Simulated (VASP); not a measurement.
Here is a VASP 6.6.1 calculation.

File INCAR:

```
PREC = Accurate
ENCUT = 520
EDIFF = 1E-6
ISMEAR = 1
SIGMA = 0.15
LREAL = F
LASPH = T
NELM = 100
ALGO = Normal
ISIF = 2
LWAVE = F
LCHARG = T
GGA = PE
LELF = T
LVHAR = T
NBANDS = 57
```

File KPOINTS:

```
regular mesh
0
Gamma
  3 3 2
```

The input POSCAR:

```
SnC2S2N2
1.0
    4.9428180000      0.0000000000      0.0000000000
   -0.3230990000      5.7342240000      0.0000000000
   -1.3138200000     -1.9339510000     10.0488870000
Sn S N C
2 4 4 4
Direct
    0.6722831013      0.1860555312      0.2486852524
    0.3257874398      0.8136020132      0.7550326718
    0.2843872363      0.8612041059      0.0886781790
    0.7590553801      0.1575247371      0.9065400974
    0.1373516811      0.2826067025      0.6432200899
    0.8315588815      0.7004694237      0.3556995914
    0.3649796741      0.3962556739      0.1375959348
    0.6313347317      0.6022865889      0.8452516184
    0.4296140992      0.2186327034      0.4227697057
    0.5645750573      0.7876854059      0.5863134892
    0.3380552972      0.5910148668      0.1156532062
    0.6751466479      0.4134720917      0.8707628019
    0.3135654610      0.2468967589      0.5163963930
    0.6704038091      0.7415144592      0.4854983442
```

Potentials or basis: VASP PAW PBE potentials, release 64 (Sn_d, S, N, C).

Run with:

```console
$ cat potpaw_PBE.64/Sn_d/POTCAR potpaw_PBE.64/S/POTCAR potpaw_PBE.64/N/POTCAR potpaw_PBE.64/C/POTCAR > POTCAR
$ mpirun -np 1 vasp_std > vasp.out
```

(1) Estimate the largest force.

(2) What does it give for the pressure?

(3) Predict the band gap on the k mesh.

Answers

(1) 3.103 eV/Å.

(2) -0.3 GPa.

(3) 2.70 eV.

Caveat: the k points lie up to 0.43 Å⁻¹ apart; spin-orbit coupling is left out, which moves the levels of the heavy elements; forces of over 1 eV/Å act on the atoms, so gaps and moduli don't describe the material at rest.

Time and hardware: the PBE single point behind this (14 atoms in its input) needed 3.9 min of wall time on one MPI rank of AMD EPYC 9R14 (Zen 4). The host was shared, so the time is rough.
